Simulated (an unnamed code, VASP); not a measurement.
CoO: VASP beside the unnamed code

Contents of INCAR:

```
ALGO     = Normal         # electronic algorithm
EDIFF    = 1E-8           # SCF threshold, eV
ENCUT    = 520            # plane-wave cutoff, eV
GGA      = PS             # functional
ISIF     = 2              # what is computed and relaxed
ISMEAR   = -1             # smearing method
ISPIN    = 2              # spin polarisation
LASPH    = T              # aspherical terms in the spheres
LCHARG   = F              # write CHGCAR
LEFG     = T            
LMAXMIX  = 4              # l up to which the mixer works
LORBIT   = 11             # projections on sites
LREAL    = F              # projectors in reciprocal space
LWAVE    = F              # write WAVECAR
MAGMOM   = 2 0            # initial moments
NBANDS   = 18             # bands
NELM     = 150            # most SCF steps
PREC     = Accurate       # precision mode
SIGMA    = 0.05           # smearing width, eV
```

Contents of KPOINTS:

```
k-points
0
Gamma
  16 16 16
```

Contents of POSCAR:

```
CoO
1.0
   -0.0213150000      2.1208425000      2.1208425000
    2.1208425000     -0.0213150000      2.1208425000
    2.1208425000      2.1208425000     -0.0213150000
Co O
1 1
Direct
    0.0000000000      0.0000000000      0.0000000000
    0.5000000000      0.5000000000      0.5000000000
```

Input for the unnamed code:

```yaml
crystal:
  lattice:
    - [-0.021315, 2.1208425, 2.1208425]
    - [2.1208425, -0.021315, 2.1208425]
    - [2.1208425, 2.1208425, -0.021315]
  atoms:
    - { symbol: Co, position: [0.0, 0.0, 0.0], spin: 2.0 }
    - { symbol: O, position: [0.5, 0.5, 0.5] }
magnetization:
  spin_polarized: true
kpoints:
  mp_grid: { grid: [16, 16, 16] }
scf:
  occupations: { method: fermi_dirac, width: 0.05 }
hamiltonian:
  xc: pbesol
  pseudopotentials: { kind: all_electron, datasets: crystal }
output:
  forces: true
  stress: true
  eigenvalues: true
  efg: { contact_densities: true }
```

Change from the starting cell: equal xy, yz and zx shear strains of -1 %, crystal datasets.

Alike in both runs: task electric field gradients; functional PBEsol; k mesh 16 × 16 × 16; occupations fermi-dirac, width 0.05 eV; collinear spin.

|  | VASP | unnamed code |
| --- | --- | --- |
| version | VASP 6.6.1 | unnamed code |
| potentials or method | VASP PAW PBE potentials, release 64 (Co, O), cutoff 520 eV | all-electron PAW with datasets made for the crystal, scalar-relativistic |

VASP gave:

```
pressure (GPa)                                                : -11.2
traceless stress, the component that is largest in VASP (GPa) : -0.16
net moment per atom (μB)                                      : 1.47
size of the moment on the site where the two differ most (μB) : 2.57
size of Vzz on the site where it differs most (V/Å²)          : 1.9
```

**Question.** Which values does the unnamed code return?

**Answer.** Pressure (GPa): -10.8; traceless stress, the component that is largest in VASP (GPa): -0.19; net moment per atom (μB): 1.48; size of the moment on the site where the two differ most (μB): 2.51; size of Vzz on the site where it differs most (V/Å²): 1.7.

VASP's potentials were made for PBE, not for PBEsol. Site moments also hang on the region over which each program counts them. The unnamed code ran all-electron here, and VASP with PAW potentials.

Time and hardware:

- unnamed code: 75 s of wall time on 1 thread of an Intel Xeon 6975P-C (Granite Rapids), started by `dft run input.yaml --threads 1 --pin off --max-ram 3072MiB --backend cpu --events-out ev --progress --plain --runs-dir out`.

Each time is that of a single run on a host shared with other jobs, which can slow it. A time includes anything else that the run computed. The unnamed code was a development build. These times show the scale of the cost.
